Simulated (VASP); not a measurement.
## SnO2: single point with PBE+D4

SnO2:

```
CELL_PARAMETERS angstrom
1.61921 0.93485 4.24606
-1.61921 0.93485 4.24606
0.00000 -1.86970 4.24606
ATOMIC_POSITIONS crystal
Sn 0.50000 0.50000 0.50000
O 0.75579 0.75579 0.75579
O 0.24421 0.24421 0.24421
```

```
Program             : VASP 6.6.1
Task                : single point
Functional          : PBE
Dispersion          : D4
Potentials or basis : VASP PAW PBE potentials, release 64 (Sn_d, O)
Cutoff              : 520 eV
k mesh              : 10 × 10 × 10
Occupations         : fermi-dirac, width 0.05 eV
Spin                : no spin polarisation
```

The pressure is 0.6 GPa, the largest force is 0.050 eV/Å and the band gap on the k mesh is 1.51 eV. The dispersion energy per atom is -0.245 eV.

Forces in eV/Å, atoms in the order of the input:
```
Sn   0.000  0.000  0.000
O    0.000  0.000 -0.050
O    0.000  0.000  0.050
```

Stress tensor (GPa, compression positive):
```
0.84 0.00 0.00
0.00 0.84 0.00
0.00 0.00 0.15
```

Levels at points of the mesh, in eV from the valence-band top:
| k point | band 9 | band 10 | band 11 | band 12 | band 13 | band 14 | band 15 | band 16 | band 17 | band 18 |
| --- | --- | --- | --- | --- | --- | --- | --- | --- | --- | --- |
| (0.00, 0.00, 0.00) | -1.52 | -1.52 | -1.29 | -1.29 | 0.00 | 1.51 | 5.40 | 10.60 | 10.60 | 13.24 |
| (0.50, 0.00, 0.00) | -4.31 | -3.23 | -1.96 | -1.13 | -1.00 | 5.28 | 7.84 | 9.81 | 12.48 | 12.65 |
| (0.50, 0.50, 0.00) | -4.86 | -3.53 | -1.11 | -0.59 | -0.06 | 4.74 | 6.69 | 10.83 | 11.06 | 12.59 |
| (0.50, 0.50, 0.50) | -1.96 | -1.74 | -1.74 | -1.12 | -1.12 | 3.51 | 5.75 | 11.07 | 11.07 | 14.20 |

Wall time 2.1 min on 1 thread of Intel(R) Xeon(R) Platinum 8175M CPU @ 2.50GHz (Skylake/Cascade Lake), on a shared host, peak memory 0.25 GiB.

Caveat: spin-orbit coupling is left out, which moves the levels of the heavy elements. A k mesh can miss the band edges.
